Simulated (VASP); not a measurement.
Input of a VASP 6.6.1 run:

INCAR

```
  PREC = Accurate
  ENCUT = 750
  EDIFF = 1E-6
  ISMEAR = 0
  SIGMA = 0.01
  LREAL = F
  LASPH = T
  NELM = 120
  ALGO = Normal
  ISIF = 2
  LWAVE = F
  LCHARG = F
  NBANDS = 20
  GGA_COMPAT = F
```

File KPOINTS:

```
regular mesh
0
Gamma
  4 4 4
```

POSCAR

```
NaLiCl2
1.0
    1.8915979397      1.0921145797      6.2476405503
   -1.8915979397      1.0921145797      6.2476405503
    0.0000000000     -2.1842291594      6.2476405503
Li Na Cl
1 1 2
Direct
    1.0000000000      0.0000000000      0.0000000000
    0.5000000000      0.5000000000      0.5000000000
    0.2566860795      0.2566860795      0.2566860795
    0.7433139205      0.7433139205      0.7433139205
```

Potentials or basis: VASP PAW LDA potentials, release 64 (Li_sv, Na_pv, Cl).

The run is started by

```console
$ cat potpaw_LDA.64/Li_sv/POTCAR potpaw_LDA.64/Na_pv/POTCAR potpaw_LDA.64/Cl/POTCAR > POTCAR
$ mpirun -np 1 vasp_std > vasp.out
```

Predict the largest force.

0.048 eV/Å.

Predict the band gap on the k mesh.

5.22 eV.

Predict the pressure.

-2.5 GPa.

Forces in eV/Å, atoms in the order of the input:
```
Li   0.000  0.000  0.000
Na   0.000  0.000  0.000
Cl   0.000  0.000  0.048
Cl   0.000  0.000 -0.048
```

Caveat: the k points lie up to 0.49 Å⁻¹ apart. A k mesh can miss the band edges.

Time and hardware: the LDA single point behind this (4 atoms in its input) took 93 s on one MPI rank of AMD EPYC 7R43 (Zen 3). The host was shared, so the time is rough.
